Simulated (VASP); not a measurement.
# WSeS in VASP: single point with PBEsol+D3(BJ)

Aim: the single point of WSeS with PBEsol+D3(BJ).

Program: VASP 6.6.1. These are calculated values, not measurements. Logs are shortened: lines on timing, memory, paths and dates and some standing lists are left out, and cuts for length are marked.

### Step 1. The cell of the first run

The cell holds a slab with vacuum, 3 atoms: a = 3.211 Å, b = 3.211 Å, c = 24.760 Å, α = 90.00°, β = 90.00°, γ = 120.00°.

### Step 2. Single point, PBEsol+D3(BJ)

Contents of INCAR:

```
PREC     = Accurate       # precision mode
ENCUT    = 400            # plane-wave cutoff, eV
EDIFF    = 1E-6           # SCF threshold, eV
ISMEAR   = 0              # smearing method
SIGMA    = 0.04           # smearing width, eV
LREAL    = F              # projectors in reciprocal space
LASPH    = T              # aspherical terms in the spheres
NELM     = 120            # most SCF steps
ALGO     = Normal         # electronic algorithm
ISIF     = 2              # what is computed and relaxed
LWAVE    = F              # write WAVECAR
LCHARG   = T              # write CHGCAR
LDIPOL   = T            
IDIPOL   = 3            
DIPOL    = 0.5 0.5 0.636
GGA      = PS             # functional
IVDW     = 12             # dispersion correction
LELF     = T              # ELF
LVHAR    = T            
LVACPOTAV= T            
NBANDS   = 20             # bands
GGA_COMPAT= F            
NELMDL   = -8
```

Contents of KPOINTS:

```
regular mesh
0
Gamma
  12 12 1
```

Contents of POSCAR:

```
WSeS
1.0
    3.2108324011      0.0000000000      0.0000000000
   -1.6054162005      2.7806624266      0.0000000000
    0.0000000000      0.0000000000     24.7600000000
S W Se
1 1 1
Direct
    0.6666666667      0.3333333333      0.5724203340
    0.3333333333      0.6666666667      0.6340223148
    0.6666666667      0.3333333333      0.7027366339
```

Potentials or basis: VASP PAW PBE potentials, release 64 (S, W_sv, Se).

Started as:

```console
$ cat potpaw_PBE.64/S/POTCAR potpaw_PBE.64/W_sv/POTCAR potpaw_PBE.64/Se/POTCAR > POTCAR
$ mpirun -np 1 vasp_std > vasp.out
```

OUTCAR:

```text
PREC = Accurate
   ENCUT = 400
   EDIFF = 1E-6
   ISMEAR = 0
   LREAL = F
   LASPH = T
   NELM = 120
   ISIF = 2
   GGA = PS
   IVDW = 12
   NELMDL = -8
 IVDW          = 12

 ion  position               nearest neighbor table
   1  0.667  0.333  0.572-   2 2.40   2 2.40   2 2.40
   2  0.333  0.667  0.634-   1 2.40   1 2.40   1 2.40   3 2.52   3 2.52   3 2.52
   3  0.667  0.333  0.703-   2 2.52   2 2.52   2 2.52

  LATTYP: Found a hexagonal cell.
 ALAT       =     3.2108324011
 C/A-ratio  =     7.7113959581

  Lattice vectors:

 A1 = (   3.2108324011,   0.0000000000,   0.0000000000)
 A2 = (  -1.6054162005,   2.7806624266,   0.0000000000)
 A3 = (   0.0000000000,   0.0000000000,  24.7600000000)

Analysis of symmetry for initial positions (statically):
=====================================================================
 Subroutine PRICEL returns:
 Original cell was already a primitive cell.

 Routine SETGRP: Setting up the symmetry group for a
 hexagonal supercell.

 Subroutine GETGRP returns: Found  6 space group operations
 (whereof  6 operations were pure point group operations)
 out of a pool of 24 trial point group operations.

The static configuration has the point symmetry C_3v.

Analysis of symmetry for dynamics (positions and initial velocities):
=====================================================================
 Subroutine PRICEL returns:
 Original cell was already a primitive cell.

 Routine SETGRP: Setting up the symmetry group for a
 hexagonal supercell.

 Subroutine GETGRP returns: Found  6 space group operations
 (whereof  6 operations were pure point group operations)
 out of a pool of 24 trial point group operations.

The dynamic configuration has the point symmetry C_3v.

 Subroutine INISYM returns: Found  6 space group operations
 (whereof  6 operations are pure point group operations),
 and found     1 'primitive' translations

----------------------------------------------------------------------------------------

                                     Primitive cell

  volume of cell :     221.0632

  direct lattice vectors                    reciprocal lattice vectors
[... 80 lines left out ...]
   LASPH  =      T    aspherical Exc in radial PAW
   ENCUT  =  400.0 eV  29.40 Ry    5.42 a.u.   5.24  5.24 40.38*2*pi/ulx,y,z
   NELM   =    120;   NELMIN=  2; NELMDL= -8     # of ELM steps
   EDIFF  = 0.1E-05   stopping-criterion for ELM
   LREAL  =      F    real-space projection
   EDIFFG = 0.1E-04   stopping-criterion for IOM
   NSW    =      0    number of steps for IOM
   IBRION =     -1    ionic relax: 0-MD 1-quasi-New 2-CG
   NFREE  =      0    steps in history (QN), initial steepest desc. (CG)
   ISIF   =      2    stress and relaxation
   ISYM   =      2    0-nonsym 1-usesym 2-fastsym
   POTIM  = 0.5000    time-step for ionic-motion
   TEBEG  =    0.0;   TEEND  =   0.0 temperature during run
   PSTRESS=    0.0 pullay stress
   NELECT =      26.0000    total number of electrons
   NUPDOWN=      -1.0000    fix difference up-down
   EMIN   =  10.00;   EMAX   =-10.00  energy-range for DOS
   EFERMI =   0.00;   METHOD = LEGACY
   ISMEAR =     0;   SIGMA  =   0.04  broadening in eV -4-tet -1-fermi 0-gaus
   EFERMI_NEDOS =   21; number of points for ismear=-14 and -15
   IALGO  =     38    algorithm
   IMIX   =      4    mixing-type and parameters
     AMIX     =   0.40;   BMIX     =  1.00
     AMIX_MAG =   1.60;   BMIX_MAG =  1.00
  volume/ion in A,a.u.               =      73.69       497.27
  Fermi-wavevector in a.u.,A,eV,Ry     =   0.802097  1.515744  8.753447  0.643360
  Thomas-Fermi vector in A             =   1.909710
   LORBIT       =      0    0 simple, 1 ext, 2 COOP (PROOUT), +10 PAW based schemes
   GGA     = PS    functional components
   LHFCALC =     F    Hartree Fock is set to
   AEXX    =    0.0000 exact exchange contribution
   IVDW    =    12    specifies the selected vdW correction
   LEPSILON=     F    determine dielectric tensor
   LRPA    =     F    only Hartree local field effects (RPA)
 non-spin polarized calculation
 Gauss-broadening in eV      SIGMA  =   0.04
  energy-cutoff  :      400.00
  volume of cell :      221.06
 maximum number of plane-waves:      4040
 NGX is ok and might be reduce to    24
   NGX = 11   NGY = 11   NGZ = 81

 dipolmoment           0.000000      0.000000      0.000020 electrons x Angstroem

 number of electron      26.0000003 magnetization

 dipolmoment           0.000000      0.000000     -0.033462 electrons x Angstroem

 Free energy of the ion-electron system (eV)
  ---------------------------------------------------
  ext. energy  EPLUGINS =         0.00000000
  ---------------------------------------------------
  free energy    TOTEN  =       -24.21192557 eV

  energy without entropy =      -24.21192557  energy(sigma->0) =      -24.21192557

 E-fermi :  -2.1343     XC(G=0):  -3.2149

 val. band max:       -2.4517004456   @ k =   0.3333   0.3333   0.0000
 cond. band min:      -0.6491906419   @ k =   0.3333   0.3333   0.0000
 fundamental gap:      1.8025098036
 Fermi energy:        -2.1342841120

 k-point     1 :       0.0000    0.0000    0.0000
  band No.  band energies     occupation
      1     -76.3389      2.00000
      2     -40.6120      2.00000
      3     -40.4426      2.00000
      4     -40.4426      2.00000
      5     -17.3738      2.00000
      6     -15.7853      2.00000
[... 426 lines left out ...]
     19       4.4390      0.00000
     20       6.7337      0.00000

------------------------ aborting loop because EDIFF is reached ----------------------------------------

 Edisp (eV)   -0.80362

 E8    (eV) :    -0.5517

  FORCE on cell =-STRESS in cart. coord.  units (eV):
  Direction    XX          YY          ZZ          XY          YZ          ZX
  --------------------------------------------------------------------------------------
  -------------------------------------------------------------------------------------
  Total      -0.73368    -0.73368     0.23972    -0.00000     0.00000     0.00000
  in kB      -5.31739    -5.31739     1.73738    -0.00000     0.00000     0.00000
  external pressure =       -2.97 kB  Pullay stress =        0.00 kB

 VOLUME and BASIS-vectors are now :
 -----------------------------------------------------------------------------
  energy-cutoff  :      400.00
  volume of cell :      221.06
      direct lattice vectors                 reciprocal lattice vectors
     3.210832401  0.000000000  0.000000000     0.311445717  0.179813269  0.000000000
    -1.605416200  2.780662427  0.000000000     0.000000000  0.359626537  0.000000000
     0.000000000  0.000000000 24.760000000     0.000000000  0.000000000  0.040387722

 POSITION                                       TOTAL-FORCE (eV/Angst)
 -----------------------------------------------------------------------------------
      1.60542      0.92689     14.17313         0.000000     -0.000000     -0.094843
     -0.00000      1.85377     15.69839        -0.000000     -0.000000      0.021428
      1.60542      0.92689     17.39976         0.000000      0.000000      0.073415
 -----------------------------------------------------------------------------------
    total drift:                                0.000000     -0.000000     -0.000152

  FREE ENERGIE OF THE ION-ELECTRON SYSTEM (eV)
  ---------------------------------------------------
  free  energy   TOTEN  =       -25.0155489996 eV

  energy  without entropy=      -25.0155489996  energy(sigma->0) =      -25.01554900

 vacuum level on the upper side and lower side of the slab         2.670         3.349
```

stdout:

```text
POSCAR found type information on POSCAR S W Se
 POSCAR found :  3 types and       3 ions
 scaLAPACK will be used
 -----------------------------------------------------------------------------
|                                                                             |
[... 23 lines left out ...]
|     field-free region was found. Please increase the size of  your cell     |
|     in the dimension of the dipole correction to obtain accurate            |
|     workfunction values.                                                    |
|                                                                             |
 -----------------------------------------------------------------------------
```

It took 46 s on 1 thread of Intel Xeon 6975P-C (Granite Rapids), shared host; peak memory 0.32 GiB.

What came out:

```
Free energy                : -25.0155 eV
Largest force              : 0.095 eV/Å
Band gap on the k mesh     : 1.80 eV
Dispersion energy per atom : -0.268 eV
```

Forces in eV/Å, atoms in the order of the input:
```
S    0.000  0.000 -0.095
W    0.000  0.000  0.021
Se   0.000  0.000  0.073
```

Levels at points of the mesh, in eV from the valence-band top:
```
           k point  band 10  band 11  band 12  band 13  band 14  band 15  band 16  band 17
(0.00, 0.00, 0.00)    -2.27    -1.25    -1.25    -0.10     3.04     3.04     3.33     3.33
(0.50, 0.00, 0.00)    -3.25    -2.15    -0.95    -0.93     2.78     3.09     3.93     4.75
```

Caveat: the PAW data sets were made with another functional, which shifts forces and pressure a little; spin-orbit coupling is left out, which moves the levels of the heavy elements.
